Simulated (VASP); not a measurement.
# Rh (I4/mmm) in VASP: single point with PBEsol

Aim: the single point of Rh with PBEsol.

Program: VASP 6.6.1. These are calculated values, not measurements. Logs are shortened: lines on timing, memory, paths and dates and some standing lists are left out, and cuts for length are marked.

## (1) The cell of the first run

The structure is tetragonal, space group I4/mmm (No. 139). The conventional cell has a = 2.770 Å, b = 2.770 Å, c = 3.689 Å, α = 90.00°, β = 90.00°, γ = 90.00°. Rh (site symmetry 4/mmm) has 12 Rh at 2.69 to 2.77 Å within 3.5 Å.

## (2) Single point, PBEsol (strain +0.030 along x and y, -0.030 along z)

INCAR

```
SYSTEM = Rh
  PREC = Accurate
  ENCUT = 500
  EDIFF = 1E-6
  ISMEAR = 0
  SIGMA = 0.15
  LREAL = .FALSE.
  LASPH = .TRUE.
  NELM = 120
  ALGO = Normal
  ISIF = 2
  LWAVE = .FALSE.
  LCHARG = .FALSE.
  GGA = PS
  NBANDS = 14
  GGA_COMPAT = .FALSE.
```

KPOINTS

```
regular mesh
0
G
  22 22 22
  0 0 0
```

POSCAR

```
Rh
1.0
    0.0000000000      1.9585965000      1.8445035000
    1.9585965000      0.0000000000      1.8445035000
    1.9585965000      1.9585965000      0.0000000000
Rh
1
Direct
    0.0000000000      0.0000000000      0.0000000000
```

Potentials or basis: VASP PAW PBE potentials, release 64 (Rh_pv).

The run is started by

```
$ cat potpaw_PBE.64/Rh_pv/POTCAR > POTCAR
$ mpirun -np 1 vasp_std > vasp.out
```

OUTCAR:

```text
SYSTEM = Rh
   PREC = Accurate
   ENCUT = 500
   EDIFF = 1E-6
   ISMEAR = 0
   LREAL = .FALSE.
   LASPH = .TRUE.
   NELM = 120
   ISIF = 2
   GGA = PS

 ion  position               nearest neighbor table
   1  0.000  0.000  0.000-

  LATTYP: Found a body centered tetragonal cell.
 ALAT       =     2.7698737335
 C/A-ratio  =     1.3318321898

  Lattice vectors:

 A1 = (   0.0000000000,  -1.9585965000,  -1.8445035000)
 A2 = (   0.0000000000,   1.9585965000,  -1.8445035000)
 A3 = (   1.9585965000,   0.0000000000,   1.8445035000)

Analysis of symmetry for initial positions (statically):
=====================================================================
 Subroutine PRICEL returns:
 Original cell was already a primitive cell.

 Routine SETGRP: Setting up the symmetry group for a
 body centered tetragonal supercell.

 Subroutine GETGRP returns: Found 16 space group operations
 (whereof 16 operations were pure point group operations)
 out of a pool of 16 trial point group operations.

The static configuration has the point symmetry D_4h.

Analysis of symmetry for dynamics (positions and initial velocities):
=====================================================================
 Subroutine PRICEL returns:
 Original cell was already a primitive cell.

 Routine SETGRP: Setting up the symmetry group for a
 body centered tetragonal supercell.

 Subroutine GETGRP returns: Found 16 space group operations
 (whereof 16 operations were pure point group operations)
 out of a pool of 16 trial point group operations.

The dynamic configuration has the point symmetry D_4h.

 Subroutine INISYM returns: Found 16 space group operations
 (whereof 16 operations are pure point group operations),
 and found     1 'primitive' translations

----------------------------------------------------------------------------------------

                                     Primitive cell

  volume of cell :      14.1514

  direct lattice vectors                    reciprocal lattice vectors
     0.000000000  1.958596500  1.844503500    -0.255284843  0.255284843  0.271075658
     1.958596500  0.000000000  1.844503500     0.255284843 -0.255284843  0.271075658
     1.958596500  1.958596500  0.000000000     0.255284843  0.255284843 -0.271075658

  length of vectors
     2.690407666  2.690407666  2.769873734     0.451467291  0.451467291  0.451467291

  position of ions in fractional coordinates (direct lattice)
     0.000000000  0.000000000  0.000000000

  ion indices of the primitive-cell ions
   primitive index   ion index
                 1           1

----------------------------------------------------------------------------------------

 KPOINTS: regular mesh

Automatic generation of k-mesh.
 Grid dimensions read from file:
 generate k-points for:   22   22   22

 Generating k-lattice:

  Cartesian coordinates                     Fractional coordinates (reciprocal lattice)
    -0.011603856  0.011603856  0.012321621     0.045454545  0.000000000  0.000000000
     0.011603856 -0.011603856  0.012321621     0.000000000  0.045454545  0.000000000
     0.011603856  0.011603856 -0.012321621    -0.000000000 -0.000000000  0.045454545

  Length of vectors
     0.020521240  0.020521240  0.020521240

  Shift w.r.t. Gamma in fractional coordinates (k-lattice)
     0.000000000  0.000000000  0.000000000

 Subroutine IBZKPT returns following result:
 ===========================================

 Found    834 irreducible k-points:

 Following reciprocal coordinates:
            Coordinates               Weight
  0.000000  0.000000  0.000000      1.000000
  0.045455 -0.000000  0.000000      8.000000
  0.090909 -0.000000  0.000000      8.000000
  0.136364  0.000000  0.000000      8.000000
  0.181818 -0.000000  0.000000      8.000000
  0.227273 -0.000000  0.000000      8.000000
[... 16 lines left out ...]
  0.500000  0.045455  0.000000      8.000000
 -0.454545  0.045455  0.000000      8.000000
 [... further k-points ...]
   k-points           NKPTS =    834   k-points in BZ     NKDIM =    834   number of bands    NBANDS=     14
   number of dos      NEDOS =    301   number of ions     NIONS =      1
   total plane-waves  NPLWV =   8000
   dimension x,y,z NGX =    20 NGY =   20 NGZ =   20
   dimension x,y,z NGXF=    40 NGYF=   40 NGZF=   40
   ions per type =               1
   NGX,Y,Z   is equivalent  to a cutoff of  12.36, 12.36, 12.00 a.u.
   NGXF,Y,Z  is equivalent  to a cutoff of  24.72, 24.72, 24.01 a.u.
 SYSTEM =  Rh
   PREC   = accura    normal or accurate (medium, high low for compatibility)
   ISTART =      0    job   : 0-new  1-cont  2-samecut
   ICHARG =      2    charge: 1-file 2-atom 10-const
   ISPIN  =      1    spin polarized calculation?
   LNONCOLLINEAR =      F non collinear calculations
   LSORBIT =      F    spin-orbit coupling
   LASPH  =      T    aspherical Exc in radial PAW
   ENCUT  =  500.0 eV  36.75 Ry    6.06 a.u.   4.91  4.91  5.05*2*pi/ulx,y,z
   NELM   =    120;   NELMIN=  2; NELMDL= -5     # of ELM steps
   EDIFF  = 0.1E-05   stopping-criterion for ELM
   LREAL  =      F    real-space projection
   EDIFFG = 0.1E-04   stopping-criterion for IOM
   NSW    =      0    number of steps for IOM
   IBRION =     -1    ionic relax: 0-MD 1-quasi-New 2-CG
   NFREE  =      0    steps in history (QN), initial steepest desc. (CG)
   ISIF   =      2    stress and relaxation
   ISYM   =      2    0-nonsym 1-usesym 2-fastsym
   POTIM  = 0.5000    time-step for ionic-motion
   TEBEG  =    0.0;   TEEND  =   0.0 temperature during run
   PSTRESS=    0.0 pullay stress
   NELECT =      15.0000    total number of electrons
   NUPDOWN=      -1.0000    fix difference up-down
   EMIN   =  10.00;   EMAX   =-10.00  energy-range for DOS
   EFERMI =   0.00;   METHOD = LEGACY
   ISMEAR =     0;   SIGMA  =   0.15  broadening in eV -4-tet -1-fermi 0-gaus
   EFERMI_NEDOS =   21; number of points for ismear=-14 and -15
   IALGO  =     38    algorithm
   IMIX   =      4    mixing-type and parameters
     AMIX     =   0.40;   BMIX     =  1.00
     AMIX_MAG =   1.60;   BMIX_MAG =  1.00
  volume/ion in A,a.u.               =      14.15        95.50
  Fermi-wavevector in a.u.,A,eV,Ry     =   1.669189  3.154309 37.908430  2.786191
  Thomas-Fermi vector in A             =   2.754905
   LORBIT       =      0    0 simple, 1 ext, 2 COOP (PROOUT), +10 PAW based schemes
   GGA     = PS    functional components
   LHFCALC =     F    Hartree Fock is set to
   AEXX    =    0.0000 exact exchange contribution
   IVDW    =     0    specifies the selected vdW correction
   LEPSILON=     F    determine dielectric tensor
   LRPA    =     F    only Hartree local field effects (RPA)
 non-spin polarized calculation
 Gauss-broadening in eV      SIGMA  =   0.15
  energy-cutoff  :      500.00
  volume of cell :       14.15
 maximum number of plane-waves:       371
   NGX =  9   NGY =  9   NGZ =  9

 number of electron      14.9999999 magnetization

 Free energy of the ion-electron system (eV)
  ---------------------------------------------------
  ext. energy  EPLUGINS =         0.00000000
  ---------------------------------------------------
  free energy    TOTEN  =        -8.09651006 eV

  energy without entropy =       -8.08071076  energy(sigma->0) =       -8.08861041

 E-fermi :  11.2216     XC(G=0): -14.0322

 val. band max:       11.2198633882   @ k =  -0.2273   0.3636   0.1364
 cond. band min:      11.2235565255   @ k =   0.4545  -0.0000   0.3636
 fundamental gap:      0.0036931373
 Fermi energy:        11.2216231023

 k-point     1 :       0.0000    0.0000    0.0000
  band No.  band energies     occupation
      1     -35.0588      2.00000
      2     -35.0588      2.00000
      3     -35.0255      2.00000
      4       3.3921      2.00000
      5       8.0953      2.00000
      6       8.0953      2.00000
      7       8.6875      2.00000
      8       9.9092      2.00000
      9      10.6278      2.00000
     10      27.2468      0.00000
     11      31.6936      0.00000
     12      31.8817      0.00000
     13      31.8817      0.00000
     14      33.7324      0.00000

 k-point     2 :       0.0455   -0.0000    0.0000
  band No.  band energies     occupation
      1     -35.0689      2.00000
      2     -35.0613      2.00000
      3     -35.0307      2.00000
      4       3.4738      2.00000
      5       8.0867      2.00000
      6       8.1269      2.00000
      7       8.6907      2.00000
      8       9.8979      2.00000
      9      10.6043      2.00000
     10      27.3616      0.00000
     11      31.6183      0.00000
     12      31.7018      0.00000
     13      31.9972      0.00000
     14      33.5905      0.00000

 k-point     3 :       0.0909   -0.0000    0.0000
  band No.  band energies     occupation
      1     -35.1050      2.00000
      2     -35.0686      2.00000
      3     -35.0392      2.00000
      4       3.7123      2.00000
      5       8.0485      2.00000
      6       8.2112      2.00000
      7       8.7180      2.00000
      8       9.8761      2.00000
      9      10.5427      2.00000
     10      27.6792      0.00000
     11      30.7825      0.00000
     12      31.6958      0.00000
     13      32.3367      0.00000
     14      33.6441      0.00000
[... 324 lines left out ...]
 k-point    23 :       0.5000    0.0455    0.0000
  band No.  band energies     occupation
      1     -35.7108      2.00000
      2     -35.1840      2.00000
      3     -35.1105      2.00000
      4       5.3661      2.00000
      5       7.9468      2.00000
      6       8.4902      2.00000
      7      10.8946      1.99795
      8      11.9478      0.00000
      9      12.6644      0.00000
     10      19.5734      0.00000
     11      26.7395      0.00000
     12      31.4910      0.00000
     13      31.6943      0.00000
     14      32.6080      0.00000

 k-point    24 :      -0.4545    0.0455    0.0000
  band No.  band energies     occupation
      1     -35.7043      2.00000
      2     -35.1806      2.00000
      3     -35.1125      2.00000
      4       5.3752      2.00000
      5       7.9501      2.00000
      6       8.4931      2.00000
      7      10.9066      1.99703
      8      11.8442      0.00000
      9      12.5541      0.00000
     10      19.7599      0.00000
     11      26.7797      0.00000
     12      31.6944      0.00000
     13      31.7639      0.00000
     14      32.4581      0.00000

 [... further k-points ...]

------------------------ aborting loop because EDIFF is reached ----------------------------------------

  FORCE on cell =-STRESS in cart. coord.  units (eV):
  Direction    XX          YY          ZZ          XY          YZ          ZX
  --------------------------------------------------------------------------------------
  -------------------------------------------------------------------------------------
  Total       -1.4129558     -1.4129558     -0.2886092      0.0000000      0.0000000     -0.0000000
  in kB     -159.9704359   -159.9704359    -32.6754255      0.0000000      0.0000000     -0.0000000
  external PRESSURE =    -117.5387658 kB  Pullay stress =       0.0000000 kB

 VOLUME and BASIS-vectors are now :
 -----------------------------------------------------------------------------
  energy-cutoff  :      500.00
  volume of cell :       14.15
      direct lattice vectors                 reciprocal lattice vectors
     0.000000000  1.958596500  1.844503500    -0.255284843  0.255284843  0.271075658
     1.958596500  0.000000000  1.844503500     0.255284843 -0.255284843  0.271075658
     1.958596500  1.958596500  0.000000000     0.255284843  0.255284843 -0.271075658

 POSITION                                       TOTAL-FORCE (eV/Angst)
 -----------------------------------------------------------------------------------
      0.00000      0.00000      0.00000         0.000000      0.000000     -0.000000
 -----------------------------------------------------------------------------------
    total drift:                                0.000000      0.000000      0.000000

  FREE ENERGIE OF THE ION-ELECTRON SYSTEM (eV)
  ---------------------------------------------------
  free  energy   TOTEN  =        -8.0965100599 eV

  energy  without entropy=       -8.0807107622  energy(sigma->0) =       -8.08861041
```

It used 120 s of CPU time on 1 thread of Intel Xeon 8481C, on a shared host.

What came out:

```
Free energy            : -8.0965 eV
Pressure               : -11.8 GPa
Band gap on the k mesh : zero (an odd number of electrons rules out a gap without spin polarisation)
```

Stress tensor (GPa, compression positive):
```
-16.00   0.00   0.00
  0.00 -16.00   0.00
  0.00   0.00  -3.27
```

Levels at points of the mesh, in eV from the Fermi level:
```csv
k point,band 5,band 6,band 7,band 8,band 9,band 10
"(0.00, 0.00, 0.00)",-3.13,-3.13,-2.53,-1.31,-0.59,16.03
"(0.50, 0.00, 0.00)",-3.34,-2.67,0.39,0.71,0.73,8.33
"(0.50, 0.50, 0.00)",-5.75,0.52,0.98,0.98,4.03,12.35
"(0.50, 0.00, 0.50)",-5.66,0.52,0.68,1.17,2.75,11.33
```

Caveat: the cell differs from its parent crystal (strain +0.030 along x and y, -0.030 along z); the stress differs along the axes, from -16 to -3 GPa; the PAW data sets were made with another functional, which shifts forces and pressure a little.
